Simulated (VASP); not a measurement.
# BN (P6_3/mmc) in VASP: further runs

Runs on BN. Level: PBE+D4. Tasks: relaxation of cell and atoms.

All numbers are computed with VASP 6.6.1; they aren't measurements. Logs are shortened: lines on timing, memory, paths and dates and some standing lists are left out, and cuts for length are marked.

## (1) The cell of the first run

The structure is hexagonal, space group P6_3/mmc (No. 194). The conventional cell has a = 2.498 Å, b = 2.498 Å, c = 6.636 Å, α = 90.00°, β = 90.00°, γ = 120.00°. Within 1.9 Å of B (site symmetry -6m2) lie 3 N at 1.44 Å. Within 1.9 Å of N (site symmetry -6m2) lie 3 B at 1.44 Å.

## (2) Relaxation of cell and atoms, PBE+D4

Input file INCAR:

```
SYSTEM = BN
PREC = Accurate
ENCUT = 600
EDIFF = 1E-7
ISMEAR = 0
SIGMA = 0.01
LREAL = .False.
LASPH = .True.
NELM = 120
ALGO = Normal
ISIF = 3
LWAVE = .False.
LCHARG = .False.
GGA = PE
IVDW = 13
IBRION = 2
NSW = 80
EDIFFG = -0.002
GGA_COMPAT = .False.
NELMIN = 4
```

Input file KPOINTS:

```
regular mesh
0
Gamma
  12 12 4
  0 0 0
```

Input file POSCAR:

```
BN
1.0
    2.4982400000      0.0000000000      0.0000000000
   -1.2491200000      2.1635393048      0.0000000000
    0.0000000000      0.0000000000      6.6357000000
B N
2 2
Direct
    0.3333333333      0.6666666667      0.2500000000
    0.6666666667      0.3333333333      0.7500000000
    0.3333333333      0.6666666667      0.7500000000
    0.6666666667      0.3333333333      0.2500000000
```

Potentials or basis: VASP PAW PBE potentials, release 64 (B, N).

Started as:

```
$ cat potpaw_PBE.64/B/POTCAR potpaw_PBE.64/N/POTCAR > POTCAR
$ mpirun -np 1 vasp_std > vasp.out
```

OUTCAR:

```text
SYSTEM = BN
   PREC = Accurate
   ENCUT = 600
   EDIFF = 1E-7
   ISMEAR = 0
   LREAL = .False.
   LASPH = .True.
   NELM = 120
   ISIF = 3
   GGA = PE
   IVDW = 13
   IBRION = 2
   NSW = 80
   EDIFFG = -0.002
   NELMIN = 4

 ion  position               nearest neighbor table
   1  0.333  0.667  0.250-   4 1.44   4 1.44   4 1.44
   2  0.667  0.333  0.750-   3 1.44   3 1.44   3 1.44
   3  0.333  0.667  0.750-   2 1.44   2 1.44   2 1.44
   4  0.667  0.333  0.250-   1 1.44   1 1.44   1 1.44

  LATTYP: Found a hexagonal cell.
 ALAT       =     2.4982400000
 C/A-ratio  =     2.6561499296

  Lattice vectors:

 A1 = (   2.4982400000,   0.0000000000,   0.0000000000)
 A2 = (  -1.2491200000,   2.1635393048,   0.0000000000)
 A3 = (   0.0000000000,   0.0000000000,   6.6357000000)

Analysis of symmetry for initial positions (statically):
=====================================================================
 Subroutine PRICEL returns:
 Original cell was already a primitive cell.

 Routine SETGRP: Setting up the symmetry group for a
 hexagonal supercell.

 Subroutine GETGRP returns: Found 24 space group operations
 (whereof 12 operations were pure point group operations)
 out of a pool of 24 trial point group operations.

The static configuration has the point symmetry D_3d.
 The point group associated with its full space group is D_6h.

Analysis of symmetry for dynamics (positions and initial velocities):
=====================================================================
 Subroutine PRICEL returns:
 Original cell was already a primitive cell.

 Routine SETGRP: Setting up the symmetry group for a
 hexagonal supercell.

 Subroutine GETGRP returns: Found 24 space group operations
 (whereof 12 operations were pure point group operations)
 out of a pool of 24 trial point group operations.

The dynamic configuration has the point symmetry D_3d.
 The point group associated with its full space group is D_6h.

 Subroutine INISYM returns: Found 24 space group operations
 (whereof 12 operations are pure point group operations),
 and found     1 'primitive' translations

----------------------------------------------------------------------------------------

                                     Primitive cell

  volume of cell :      35.8662

  direct lattice vectors                    reciprocal lattice vectors
     2.498240000  0.000000000  0.000000000     0.400281798  0.231102804  0.000000000
    -1.249120000  2.163539305  0.000000000     0.000000000  0.462205608  0.000000000
     0.000000000  0.000000000  6.635700000     0.000000000  0.000000000  0.150700002

  length of vectors
     2.498240000  2.498240000  6.635700000     0.462205608  0.462205608  0.150700002

  position of ions in fractional coordinates (direct lattice)
     0.333333333  0.666666667  0.250000000
     0.666666667  0.333333333  0.750000000
     0.333333333  0.666666667  0.750000000
     0.666666667  0.333333333  0.250000000

  ion indices of the primitive-cell ions
   primitive index   ion index
                 1           1
                 2           2
                 3           3
                 4           4

----------------------------------------------------------------------------------------

 KPOINTS: regular mesh

Automatic generation of k-mesh.
 Grid dimensions read from file:
 generate k-points for:   12   12    4

 Generating k-lattice:

  Cartesian coordinates                     Fractional coordinates (reciprocal lattice)
     0.033356817  0.019258567  0.000000000     0.083333333 -0.000000000  0.000000000
     0.000000000  0.038517134  0.000000000     0.000000000  0.083333333  0.000000000
     0.000000000  0.000000000  0.037675000     0.000000000  0.000000000  0.250000000

  Length of vectors
     0.038517134  0.038517134  0.037675000

  Shift w.r.t. Gamma in fractional coordinates (k-lattice)
     0.000000000  0.000000000  0.000000000

 Subroutine IBZKPT returns following result:
 ===========================================

 Found     57 irreducible k-points:

 Following reciprocal coordinates:
            Coordinates               Weight
  0.000000  0.000000  0.000000      1.000000
  0.083333 -0.000000  0.000000      6.000000
  0.166667  0.000000  0.000000      6.000000
  0.250000  0.000000  0.000000      6.000000
  0.333333  0.000000  0.000000      6.000000
  0.416667  0.000000  0.000000      6.000000
[... 16 lines left out ...]
  0.250000  0.000000  0.250000     12.000000
  0.333333  0.000000  0.250000     12.000000
 [... further k-points ...]
   k-points           NKPTS =     57   k-points in BZ     NKDIM =     57   number of bands    NBANDS=     12
   number of dos      NEDOS =    301   number of ions     NIONS =      4
   total plane-waves  NPLWV =  21600
   dimension x,y,z NGX =    20 NGY =   20 NGZ =   54
   dimension x,y,z NGXF=    40 NGYF=   40 NGZF=  108
   ions per type =               2   2
   NGX,Y,Z   is equivalent  to a cutoff of  13.31, 13.31, 13.53 a.u.
   NGXF,Y,Z  is equivalent  to a cutoff of  26.62, 26.62, 27.06 a.u.
 SYSTEM =  BN
   PREC   = accura    normal or accurate (medium, high low for compatibility)
   ISTART =      0    job   : 0-new  1-cont  2-samecut
   ICHARG =      2    charge: 1-file 2-atom 10-const
   ISPIN  =      1    spin polarized calculation?
   LNONCOLLINEAR =      F non collinear calculations
   LSORBIT =      F    spin-orbit coupling
   LASPH  =      T    aspherical Exc in radial PAW
   ENCUT  =  600.0 eV  44.10 Ry    6.64 a.u.   4.99  4.99 13.25*2*pi/ulx,y,z
   NELM   =    120;   NELMIN=  4; NELMDL= -5     # of ELM steps
   EDIFF  = 0.1E-06   stopping-criterion for ELM
   LREAL  =      F    real-space projection
   EDIFFG = -.2E-02   stopping-criterion for IOM
   NSW    =     80    number of steps for IOM
   IBRION =      2    ionic relax: 0-MD 1-quasi-New 2-CG
   NFREE  =      1    steps in history (QN), initial steepest desc. (CG)
   ISIF   =      3    stress and relaxation
   ISYM   =      2    0-nonsym 1-usesym 2-fastsym
   POTIM  = 0.5000    time-step for ionic-motion
   TEBEG  =    0.0;   TEEND  =   0.0 temperature during run
   PSTRESS=    0.0 pullay stress
   NELECT =      16.0000    total number of electrons
   NUPDOWN=      -1.0000    fix difference up-down
   EMIN   =  10.00;   EMAX   =-10.00  energy-range for DOS
   EFERMI =   0.00;   METHOD = LEGACY
   ISMEAR =     0;   SIGMA  =   0.01  broadening in eV -4-tet -1-fermi 0-gaus
   EFERMI_NEDOS =   21; number of points for ismear=-14 and -15
   IALGO  =     38    algorithm
   IMIX   =      4    mixing-type and parameters
     AMIX     =   0.40;   BMIX     =  1.00
     AMIX_MAG =   1.60;   BMIX_MAG =  1.00
  volume/ion in A,a.u.               =       8.97        60.51
  Fermi-wavevector in a.u.,A,eV,Ry     =   1.250891  2.363842 21.289433  1.564729
  Thomas-Fermi vector in A             =   2.384864
   LORBIT       =      0    0 simple, 1 ext, 2 COOP (PROOUT), +10 PAW based schemes
   GGA     = PE    functional components
   LHFCALC =     F    Hartree Fock is set to
   AEXX    =    0.0000 exact exchange contribution
   IVDW    =    13    specifies the selected vdW correction
   LEPSILON=     F    determine dielectric tensor
   LRPA    =     F    only Hartree local field effects (RPA)
 conjugate gradient relaxation of ions
 non-spin polarized calculation
 Gauss-broadening in eV      SIGMA  =   0.01
  energy-cutoff  :      600.00
  volume of cell :       35.87
 maximum number of plane-waves:      1224
 NGX is ok and might be reduce to    20

--------------------------------------- Ionic step        1  -------------------------------------------

 number of electron      15.9999998 magnetization

 Free energy of the ion-electron system (eV)
  ---------------------------------------------------
  ext. energy  EPLUGINS =         0.00000000
  ---------------------------------------------------
  free energy    TOTEN  =       -35.15342226 eV

  energy without entropy =      -35.15342226  energy(sigma->0) =      -35.15342226

------------------------ aborting loop because EDIFF is reached ----------------------------------------

  DFT-D4 for vdW energy calculation

  Edisp (eV):   -0.64491

  FORCE on cell =-STRESS in cart. coord.  units (eV):
  Direction    XX          YY          ZZ          XY          YZ          ZX
  --------------------------------------------------------------------------------------
  -------------------------------------------------------------------------------------
  Total       0.85761     0.85761    -0.14554    -0.00000    -0.00000     0.00000
  in kB      38.31007    38.31007    -6.50151    -0.00000    -0.00000     0.00000
  external pressure =       23.37 kB  Pullay stress =        0.00 kB
[... 103 lines left out ...]
  FREE ENERGIE OF THE ION-ELECTRON SYSTEM (eV)
  ---------------------------------------------------
  free  energy   TOTEN  =       -35.8014029810 eV

  energy  without entropy=      -35.8014029810  energy(sigma->0) =      -35.80140298

[... ionic steps 4 to 9 ...]

--------------------------------------- Ionic step       10  -------------------------------------------

 number of electron      15.9999998 magnetization

------------------------ aborting loop because EDIFF is reached ----------------------------------------

  DFT-D4 for vdW energy calculation

  Edisp (eV):   -0.65709
[... 73 lines left out ...]
  energy  without entropy=      -35.8027487690  energy(sigma->0) =      -35.80274877

--------------------------------------- Ionic step       12  -------------------------------------------

 number of electron      15.9999998 magnetization

 Free energy of the ion-electron system (eV)
  ---------------------------------------------------
  ext. energy  EPLUGINS =         0.00000000
  ---------------------------------------------------
  free energy    TOTEN  =       -35.14577497 eV

  energy without entropy =      -35.14577497  energy(sigma->0) =      -35.14577497

 E-fermi :   2.5874     XC(G=0): -10.2039

 val. band max:        2.4509073914   @ k =   0.3333   0.2500   0.0000
 cond. band min:       6.6724999756   @ k =   0.5000   0.0000   0.0000
 fundamental gap:      4.2215925842
 Fermi energy:         2.5874390969

 k-point     1 :       0.0000    0.0000    0.0000
  band No.  band energies     occupation
      1     -15.3712      2.00000
      2     -15.0254      2.00000
      3      -3.8620      2.00000
      4      -1.5058      2.00000
      5       1.0957      2.00000
      6       1.0957      2.00000
      7       1.1418      2.00000
      8       1.1418      2.00000
      9       7.8324      0.00000
     10      12.9837      0.00000
     11      13.9395      0.00000
     12      13.9395      0.00000
[... 331 lines left out ...]
 k-point    24 :       0.3333    0.0000    0.2500
  band No.  band energies     occupation
      1     -13.3493      2.00000
      2     -13.1730      2.00000
      3      -4.4539      2.00000
      4      -4.3825      2.00000
      5      -1.1462      2.00000
      6      -1.0928      2.00000
      7      -0.8054      2.00000
      8       0.5439      2.00000
      9       9.2403      0.00000
     10       9.9084      0.00000
     11      11.4856      0.00000
     12      12.6195      0.00000

 [... further k-points ...]

------------------------ aborting loop because EDIFF is reached ----------------------------------------

  DFT-D4 for vdW energy calculation

  Edisp (eV):   -0.65704

  FORCE on cell =-STRESS in cart. coord.  units (eV):
  Direction    XX          YY          ZZ          XY          YZ          ZX
  --------------------------------------------------------------------------------------
  -------------------------------------------------------------------------------------
  Total       0.00139     0.00139     0.00222     0.00000     0.00000     0.00000
  in kB       0.06280     0.06280     0.10043     0.00000     0.00000     0.00000
  external pressure =        0.08 kB  Pullay stress =        0.00 kB
[... 19 lines left out ...]
  FREE ENERGIE OF THE ION-ELECTRON SYSTEM (eV)
  ---------------------------------------------------
  free  energy   TOTEN  =       -35.8028103275 eV

  energy  without entropy=      -35.8028103275  energy(sigma->0) =      -35.80281033

 reached required accuracy - stopping structural energy minimisation
```

It took 3.9 min on 1 thread of Intel Xeon (Emerald Rapids), shared host; peak memory 0.17 GiB.

Results:

| Property | Result |
| --- | --- |
| Free energy | -35.8028 eV |
| Relaxed volume | 8.84 Å³/atom |
| Relaxed cell | a = 2.507 Å, b = 2.507 Å, c = 6.500 Å, α = 90.00°, β = 90.00°, γ = 120.00° |
| Space group after relaxing (to 0.1 Å) | P6_3/mmc (No. 194) |
| Energy gained by relaxing | 1.1 meV/atom |
| Ionic steps | 12 |
| Pressure after relaxing | 0.0 GPa |
| Band gap on the k mesh | 4.22 eV (least direct gap 4.62 eV) |
| Dispersion energy per atom | -0.164 eV |

The path:
```tsv
step	energy change (eV)	largest force (eV/Å)	pressure (GPa)	volume (Å³)
1	0.0000	0.0000	2.34	35.87
2	0.0079	0.0000	-4.92	36.55
3	-0.0031	0.0000	-0.24	36.10
4	-0.0031	0.0000	-0.20	36.10
5	-0.0033	0.0000	-0.18	36.04
6	-0.0038	0.0000	-0.13	35.89
7	-0.0044	0.0000	-0.03	35.57
8	-0.0039	0.0000	0.22	34.94
9	-0.0045	0.0000	0.04	35.39
10	-0.0045	0.0000	0.05	35.37
11	-0.0044	0.0000	-0.36	35.41
12	-0.0045	0.0000	0.01	35.38
```

Final structure:
```
B N
1.0
     2.50693    0.00000    0.00000
    -1.25346    2.17106    0.00000
     0.00000    0.00000    6.50019
B N
2 2
Cartesian
  0.0000 1.4474 1.6250
  1.2535 0.7237 4.8751
  0.0000 1.4474 4.8751
  1.2535 0.7237 1.6250
```

A k mesh can miss the band edges.

## (3) Relaxation of cell and atoms, PBE+D4, target pressure 13 GPa, at which the enthalpy is minimised

Input file INCAR:

```
SYSTEM = BN
PREC = Accurate
ENCUT = 600
EDIFF = 1E-7
ISMEAR = 0
SIGMA = 0.01
LREAL = .FALSE.
LASPH = .TRUE.
NELM = 120
ALGO = Normal
ISIF = 3
LWAVE = .FALSE.
LCHARG = .FALSE.
GGA = PE
IVDW = 13
IBRION = 2
NSW = 80
EDIFFG = -0.002
PSTRESS = 130.0
GGA_COMPAT = .FALSE.
NELMIN = 4
```

Input file KPOINTS:

```
regular mesh
0
G
  12 12 4
  0 0 0
```

POSCAR is that of step 2.

Potentials or basis: VASP PAW PBE potentials, release 64 (B, N).

Started as:

```
$ cat potpaw_PBE.64/B/POTCAR potpaw_PBE.64/N/POTCAR > POTCAR
$ mpirun -np 1 vasp_std > vasp.out
```

Run time: 3.2 min. Hardware: 1 thread of Intel Xeon 8481C, shared host; peak memory 0.17 GiB.

The run converged. Its results:

| Quantity | Value |
| --- | --- |
| Free energy | -35.6204 eV |
| Relaxed volume | 7.39 Å³/atom |
| Relaxed cell | a = 2.484 Å, b = 2.484 Å, c = 5.534 Å, α = 90.00°, β = 90.00°, γ = 120.00° |
| Space group after relaxing (to 0.1 Å) | P6_3/mmc (No. 194) |
| Energy change on relaxing (the run minimises the enthalpy) | +44.5 meV/atom |
| Ionic steps | 13 |
| Pressure after relaxing | 13.0 GPa |
| Band gap on the k mesh | 4.00 eV (least direct gap 4.35 eV) |
| Dispersion energy per atom | -0.198 eV |

Step by step:
```
step  energy change (eV)  largest force (eV/Å)  pressure (GPa)  volume (Å³)
   1              0.0000                0.0000            2.34        35.87
   2              0.2024                0.0000           24.16        32.86
   3              0.0858                0.0000           15.16        33.97
   4              0.0802                0.0000           15.10        32.84
   5              0.1967                0.0000           17.16        29.41
   6              0.2121                0.0000           17.44        29.21
   7              0.1459                0.0000            6.00        30.15
   8              0.1787                0.0000           12.99        29.56
   9              0.1793                0.0000           13.08        29.55
  10              0.1791                0.0000           13.08        29.56
  11              0.1783                0.0000           13.07        29.57
  12              0.1779                0.0000           13.01        29.57
  13              0.1779                0.0000           13.00        29.57
```

Final structure:
```yaml
crystal:
  lattice:
    - [2.48392, 0.00000, 0.00000]
    - [-1.24196, 2.15114, 0.00000]
    - [0.00000, 0.00000, 5.53422]
  atoms:
    - { symbol: B, position: [0.33333, 0.66667, 0.25000] }
    - { symbol: B, position: [0.66667, 0.33333, 0.75000] }
    - { symbol: N, position: [0.33333, 0.66667, 0.75000] }
    - { symbol: N, position: [0.66667, 0.33333, 0.25000] }
```

Levels at points of the mesh, in eV from the valence-band top:
```tsv
k point	band 6	band 7	band 8	band 9	band 10	band 11
(0.00, 0.00, 0.00)	-1.55	-1.36	-1.36	6.81	11.36	11.36
(0.50, 0.00, 0.00)	-4.18	-2.51	-0.26	4.09	6.73	9.67
(0.00, 0.00, 0.50)	-1.46	-1.46	-1.46	10.09	10.09	11.58
(0.50, 0.00, 0.50)	-4.34	-1.15	-1.15	4.59	4.59	10.09
```

Caveat: the cell is relaxed towards a set pressure, so the run minimises the enthalpy, not the energy; the volume moved by over 15 % at a fixed basis, so the end points are rough. A k mesh can miss the band edges.
